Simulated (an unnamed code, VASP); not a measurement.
# HfSiO4 in VASP and in the unnamed code

```
Hf Si O
1.0
    -3.28625    3.28625    2.98160
     3.28625   -3.28625    2.98160
     3.28625    3.28625   -2.98160
Hf Si O
2 2 8
Direct
  0.00000 0.00000 0.00000
  0.75000 0.25000 0.50000
  0.50000 0.50000 0.00000
  0.25000 0.75000 0.50000
  0.68020 0.49570 0.81550
  0.24570 0.93020 0.31550
  0.68020 0.86470 0.18450
  0.61470 0.93020 0.68450
  0.06980 0.38530 0.31550
  0.50430 0.31980 0.18450
  0.06980 0.75430 0.68450
  0.13530 0.31980 0.81550
```

Alike in both runs: task relaxation of cell and atoms; functional revPBE; dispersion D3(BJ); k mesh 5 × 5 × 5; occupations fermi-dirac, width 0.05 eV; no spin polarisation.

|  | VASP | unnamed code |
| --- | --- | --- |
| version | VASP 6.6.1 | unnamed code |
| potentials or method | VASP PAW PBE potentials, release 64 (Hf_pv, Si, O) | unnamed-code PAW |
| plane-wave cutoff (eV) | 600 | 420 |
| valence electrons in the cell | 76 | 108 |

```tsv
	VASP	unnamed code	unnamed code less VASP
gap on the k mesh at the Fermi level, each at its own relaxed structure (eV)	5.46	5.45	-0.014
relaxed volume (Å³/atom)	10.80	10.92	+0.116
relaxed length of the cell vector where the two differ most in proportion (Å)	5.533	5.553	+0.0201
```

VASP's potentials were made for PBE, not for revPBE. VASP's potentials hold 76 valence electrons a cell and the unnamed code's 108, so a difference there can come from the potentials and not from the codes.

Neither program's run includes spin-orbit coupling. Noted on the unnamed code's run: odd divisions of the mesh miss points on the zone boundary, where band edges often lie, so the gap on the mesh can be too wide; the plane-wave basis is chosen anew once the cell has moved, so the energies of steps on either side of that aren't comparable.

Time and hardware:

|  | VASP | unnamed code |
| --- | --- | --- |
| wall time | not given | 26 s |
| run on | 1 core | 4 threads |
| processor | Intel Xeon Platinum 8488C (Sapphire Rapids) | Arm Neoverse V1 |
| launch command | `mpirun -np 1 vasp_std > vasp.out` | `dft run input.yaml --threads 4 --pin off --max-ram 11264MiB --backend cpu --events-out ev --progress --plain --runs-dir out` |

Each time is that of a single run on a host shared with other jobs, which can slow it. The unnamed code's time covers its whole relaxation, of 8 steps. The unnamed code was a development build. These times show the scale of the cost.
